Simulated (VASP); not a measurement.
# Ca2SiC6 (P6/mmm) in VASP: further runs, part 2 of 2

VASP 6.6.1. The steps go on from the part before.

### Step 3. Relaxation of cell and atoms, PBE

This run uses another cell than the first one, of 15.41 Å³/atom.

File INCAR:

```
PREC = Accurate ; ENCUT = 600
EDIFF = 1E-6 ; ISMEAR = 0
SIGMA = 0.1 ; LREAL = F
LASPH = T ; NELM = 100
ALGO = Normal ; ISIF = 3
LWAVE = F ; LCHARG = F
GGA = PE ; IBRION = 2
NSW = 90 ; EDIFFG = -0.04
```

File KPOINTS:

```
Automatic mesh
0
Gamma
  6 6 4
```

File POSCAR:

```
Ca2SiC6
1.0
    5.6139385400      0.0000000000      0.0000000000
   -2.8069692700      4.8618133900      0.0000000000
    0.0000000000      0.0000000000      5.0804507800
Ca Si C
2 1 6
Direct
    0.3333333300      0.6666666700      0.5000000000
    0.6666666700      0.3333333300      0.5000000000
    0.0000000000      0.0000000000      0.0000000000
    0.5000000000      0.0000000000      0.1788977900
    0.0000000000      0.5000000000      0.1788977900
    0.5000000000      0.5000000000      0.1788977900
    0.0000000000      0.5000000000      0.8211022100
    0.5000000000      0.0000000000      0.8211022100
    0.5000000000      0.5000000000      0.8211022100
```

Potentials or basis: VASP PAW PBE potentials, release 64 (Ca_sv, Si, C).

Started as:

```bash
> cat potpaw_PBE.64/Ca_sv/POTCAR potpaw_PBE.64/Si/POTCAR potpaw_PBE.64/C/POTCAR > POTCAR
> mpirun -np 1 vasp_std > vasp.out
```

OUTCAR:

```text
PREC = Accurate
   ENCUT = 600
   EDIFF = 1E-6
   ISMEAR = 0
   LREAL = F
   LASPH = T
   NELM = 100
   ISIF = 3
   GGA = PE
   IBRION = 2
   NSW = 90
   EDIFFG = -0.04

 ion  position               nearest neighbor table
   1  0.333  0.667  0.500-   4 2.30   8 2.30   7 2.30   5 2.30   6 2.30   9 2.30
   2  0.667  0.333  0.500-   4 2.30   8 2.30   7 2.30   5 2.30   6 2.30   9 2.30
   3  0.000  0.000  0.000-
   4  0.500  0.000  0.179-   8 1.82   2 2.30   1 2.30
   5  0.000  0.500  0.179-   7 1.82   2 2.30   1 2.30
   6  0.500  0.500  0.179-   9 1.82   2 2.30   1 2.30
   7  0.000  0.500  0.821-   5 1.82   2 2.30   1 2.30
   8  0.500  0.000  0.821-   4 1.82   2 2.30   1 2.30
   9  0.500  0.500  0.821-   6 1.82   2 2.30   1 2.30

  LATTYP: Found a hexagonal cell.
 ALAT       =     5.6139385400
 C/A-ratio  =     0.9049708585

  Lattice vectors:

 A1 = (   5.6139385400,   0.0000000000,   0.0000000000)
 A2 = (  -2.8069692700,   4.8618133900,   0.0000000000)
 A3 = (   0.0000000000,   0.0000000000,   5.0804507800)

Analysis of symmetry for initial positions (statically):
=====================================================================
 Subroutine PRICEL returns:
 Original cell was already a primitive cell.

 Routine SETGRP: Setting up the symmetry group for a
 hexagonal supercell.

 Subroutine GETGRP returns: Found 24 space group operations
 (whereof 24 operations were pure point group operations)
 out of a pool of 24 trial point group operations.

The static configuration has the point symmetry D_6h.

Analysis of symmetry for dynamics (positions and initial velocities):
=====================================================================
 Subroutine PRICEL returns:
 Original cell was already a primitive cell.

 Routine SETGRP: Setting up the symmetry group for a
 hexagonal supercell.

 Subroutine GETGRP returns: Found 24 space group operations
 (whereof 24 operations were pure point group operations)
 out of a pool of 24 trial point group operations.

The dynamic configuration has the point symmetry D_6h.

 Subroutine INISYM returns: Found 24 space group operations
 (whereof 24 operations are pure point group operations),
 and found     1 'primitive' translations

----------------------------------------------------------------------------------------

                                     Primitive cell

  volume of cell :     138.6654

  direct lattice vectors                    reciprocal lattice vectors
     5.613938540  0.000000000  0.000000000     0.178128063  0.102842285  0.000000000
    -2.806969270  4.861813390  0.000000000     0.000000000  0.205684571  0.000000000
     0.000000000  0.000000000  5.080450780     0.000000000  0.000000000  0.196832927

  length of vectors
     5.613938540  5.613938539  5.080450780     0.205684571  0.205684571  0.196832927

  position of ions in fractional coordinates (direct lattice)
     0.333333330  0.666666670  0.500000000
     0.666666670  0.333333330  0.500000000
     0.000000000  0.000000000  0.000000000
     0.500000000  0.000000000  0.178897790
     1.000000000  0.500000000  0.178897790
     0.500000000  0.500000000  0.178897790
     1.000000000  0.500000000  0.821102210
[... 66 lines left out ...]
   total plane-waves  NPLWV =  96768
   dimension x,y,z NGX =    48 NGY =   48 NGZ =   42
   dimension x,y,z NGXF=    96 NGYF=   96 NGZF=   84
   ions per type =               2   1   6
   NGX,Y,Z   is equivalent  to a cutoff of  14.21, 14.21, 13.74 a.u.
   NGXF,Y,Z  is equivalent  to a cutoff of  28.43, 28.43, 27.49 a.u.
 SYSTEM =  unknown system
   PREC   = accura    normal or accurate (medium, high low for compatibility)
   ISTART =      0    job   : 0-new  1-cont  2-samecut
   ICHARG =      2    charge: 1-file 2-atom 10-const
   ISPIN  =      1    spin polarized calculation?
   LNONCOLLINEAR =      F non collinear calculations
   LSORBIT =      F    spin-orbit coupling
   LASPH  =      T    aspherical Exc in radial PAW
   ENCUT  =  600.0 eV  44.10 Ry    6.64 a.u.  11.21 11.21 10.15*2*pi/ulx,y,z
   NELM   =    100;   NELMIN=  2; NELMDL= -5     # of ELM steps
   EDIFF  = 0.1E-05   stopping-criterion for ELM
   LREAL  =      F    real-space projection
   EDIFFG = -.4E-01   stopping-criterion for IOM
   NSW    =     90    number of steps for IOM
   IBRION =      2    ionic relax: 0-MD 1-quasi-New 2-CG
   NFREE  =      1    steps in history (QN), initial steepest desc. (CG)
   ISIF   =      3    stress and relaxation
   ISYM   =      2    0-nonsym 1-usesym 2-fastsym
   POTIM  = 0.5000    time-step for ionic-motion
   TEBEG  =    0.0;   TEEND  =   0.0 temperature during run
   PSTRESS=    0.0 pullay stress
   NELECT =      48.0000    total number of electrons
   NUPDOWN=      -1.0000    fix difference up-down
   EMIN   =  10.00;   EMAX   =-10.00  energy-range for DOS
   EFERMI =   0.00;   METHOD = LEGACY
   ISMEAR =     0;   SIGMA  =   0.10  broadening in eV -4-tet -1-fermi 0-gaus
   EFERMI_NEDOS =   21; number of points for ismear=-14 and -15
   IALGO  =     38    algorithm
   IMIX   =      4    mixing-type and parameters
     AMIX     =   0.40;   BMIX     =  1.00
     AMIX_MAG =   1.60;   BMIX_MAG =  1.00
  volume/ion in A,a.u.               =      15.41       103.97
  Fermi-wavevector in a.u.,A,eV,Ry     =   1.149474  2.172191 17.977251  1.321291
  Thomas-Fermi vector in A             =   2.286143
   LORBIT       =      0    0 simple, 1 ext, 2 COOP (PROOUT), +10 PAW based schemes
   GGA     = PE    functional components
   LHFCALC =     F    Hartree Fock is set to
   AEXX    =    0.0000 exact exchange contribution
   IVDW    =     0    specifies the selected vdW correction
   LEPSILON=     F    determine dielectric tensor
   LRPA    =     F    only Hartree local field effects (RPA)
 conjugate gradient relaxation of ions
 non-spin polarized calculation
 Gauss-broadening in eV      SIGMA  =   0.10
  energy-cutoff  :      600.00
  volume of cell :      138.67
 maximum number of plane-waves:      4670
 NGX is ok and might be reduce to    48

--------------------------------------- Ionic step        1  -------------------------------------------

 number of electron      48.0000000 magnetization

 Free energy of the ion-electron system (eV)
  ---------------------------------------------------
  ext. energy  EPLUGINS =         0.00000000
  ---------------------------------------------------
  free energy    TOTEN  =       -42.61285592 eV

  energy without entropy =      -42.58907451  energy(sigma->0) =      -42.60096521

------------------------ aborting loop because EDIFF is reached ----------------------------------------

  FORCE on cell =-STRESS in cart. coord.  units (eV):
  Direction    XX          YY          ZZ          XY          YZ          ZX
  --------------------------------------------------------------------------------------
  -------------------------------------------------------------------------------------
  Total        0.7133027      0.7133027    -11.0370987      0.0000000     -0.0000000      0.0000000
  in kB        8.2416894      8.2416894   -127.5255845      0.0000000     -0.0000000      0.0000000
  external PRESSURE =     -37.0140686 kB  Pullay stress =       0.0000000 kB
[... 110 lines left out ...]
  FREE ENERGIE OF THE ION-ELECTRON SYSTEM (eV)
  ---------------------------------------------------
  free  energy   TOTEN  =       -44.3373870240 eV

  energy  without entropy=      -44.3250484875  energy(sigma->0) =      -44.33121776

 E-fermi :   2.6861     XC(G=0):  -9.6138

 val. band max:        2.6708997470   @ k =   0.3333   0.1667   0.0000
 cond. band min:       2.7456170423   @ k =   0.1667   0.0000   0.5000
 fundamental gap:      0.0747172953
 Fermi energy:         2.6860548718

 k-point     1 :       0.0000    0.0000    0.0000
  band No.  band energies     occupation
      1     -35.9574      2.00000
      2     -35.8785      2.00000
      3     -17.2771      2.00000
      4     -17.2771      2.00000
      5     -17.1512      2.00000
      6     -16.9847      2.00000
[... 661 lines left out ...]
     28       5.6513      0.00000
     29       5.6513      0.00000

[... ionic steps 4 to 17 ...]

--------------------------------------- Ionic step       18  -------------------------------------------

 number of electron      48.0000005 magnetization

------------------------ aborting loop because EDIFF is reached ----------------------------------------
[... 81 lines left out ...]
--------------------------------------- Ionic step       20  -------------------------------------------

 number of electron      48.0000003 magnetization

 Free energy of the ion-electron system (eV)
  ---------------------------------------------------
  ext. energy  EPLUGINS =         0.00000000
  ---------------------------------------------------
  free energy    TOTEN  =       -54.60945480 eV

  energy without entropy =      -54.56811096  energy(sigma->0) =      -54.58878288

 E-fermi :   0.8842     XC(G=0):  -8.6237

 val. band max:        0.8768547620   @ k =   0.5000   0.0000   0.5000
 cond. band min:       0.8953225064   @ k =   0.3333   0.0000   0.2500
 fundamental gap:      0.0184677443
 Fermi energy:         0.8842242456

 k-point     1 :       0.0000    0.0000    0.0000
  band No.  band energies     occupation
      1     -37.6574      2.00000
      2     -37.6377      2.00000
      3     -18.8082      2.00000
      4     -18.8082      2.00000
      5     -18.7117      2.00000
      6     -18.6733      2.00000
[... 697 lines left out ...]
  FREE ENERGIE OF THE ION-ELECTRON SYSTEM (eV)
  ---------------------------------------------------
  free  energy   TOTEN  =       -54.6094548006 eV

  energy  without entropy=      -54.5681109590  energy(sigma->0) =      -54.58878288

 reached required accuracy - stopping structural energy minimisation
```

Run time: 34 min. Hardware: 1 thread of Intel Xeon Platinum 8488C (Sapphire Rapids), shared host; peak memory 0.37 GiB.

What came out:

- Free energy: -54.6095 eV
- Relaxed volume: 18.49 Å³/atom
- Relaxed cell: a = 6.326 Å, b = 6.326 Å, c = 4.802 Å, α = 90.00°, β = 90.00°, γ = 120.00°
- Space group after relaxing (to 0.1 Å): P6/mmm (No. 191)
- Energy gained by relaxing: 1333.0 meV/atom
- Ionic steps: 20
- Pressure after relaxing: -0.2 GPa
- Largest force after relaxing: 0.021 eV/Å
- Band gap on the k mesh: zero (bands 24 and 25 overlap by 0.48 eV)

Forces in eV/Å, atoms in the order of the input:
```
Ca   0.000  0.000  0.000
Ca   0.000  0.000  0.000
Si   0.000  0.000  0.000
C    0.000  0.000  0.021
C    0.000  0.000  0.021
C    0.000  0.000  0.021
C    0.000  0.000 -0.021
C    0.000  0.000 -0.021
C    0.000  0.000 -0.021
```

The path:
```
step  energy change (eV)  largest force (eV/Å)  pressure (GPa)  volume (Å³)
   1              0.0000                7.8492           -3.70       138.67
   2              2.8842               45.4388           62.36       131.46
   3             -1.7245                8.2116           -3.89       137.65
   4             -4.2123                8.2541           -4.05       136.73
   5            -10.7000                3.4941            5.81       134.10
   6             -9.7503                9.2536           22.81       132.78
   7            -10.9574                1.2272            9.07       133.76
   8            -10.9819                0.0644           10.70       133.61
   9            -11.5681                2.3247            4.14       151.87
  10            -11.5682                2.4845            3.86       153.08
  11            -11.4415                2.8056           -5.60       164.87
  12            -11.6989                0.0119           -0.50       157.74
  13            -11.7662                0.0280           -0.46       158.90
  14            -11.9154                0.1466           -0.32       162.32
  15            -11.9751                0.6543            0.25       168.74
  16            -11.9904                0.5083            0.04       166.83
  17            -11.8843                2.1675           -2.80       168.37
  18            -11.9950                0.0211           -0.44       167.09
  19            -11.9950                0.0069           -0.43       167.09
  20            -11.9966                0.0207           -0.21       166.44
```

Final structure:
```
CELL_PARAMETERS angstrom
6.32633 0.00000 0.00000
-3.16317 5.47876 0.00000
0.00000 0.00000 4.80208
ATOMIC_POSITIONS crystal
Ca 0.33333 0.66667 0.50000
Ca 0.66667 0.33333 0.50000
Si 0.00000 0.00000 0.00000
C 0.50000 0.00000 0.13183
C 0.00000 0.50000 0.13183
C 0.50000 0.50000 0.13183
C 0.00000 0.50000 0.86817
C 0.50000 0.00000 0.86817
C 0.50000 0.50000 0.86817
```

Caveat: the volume moved by over 15 % at a fixed basis, so the end points are rough.
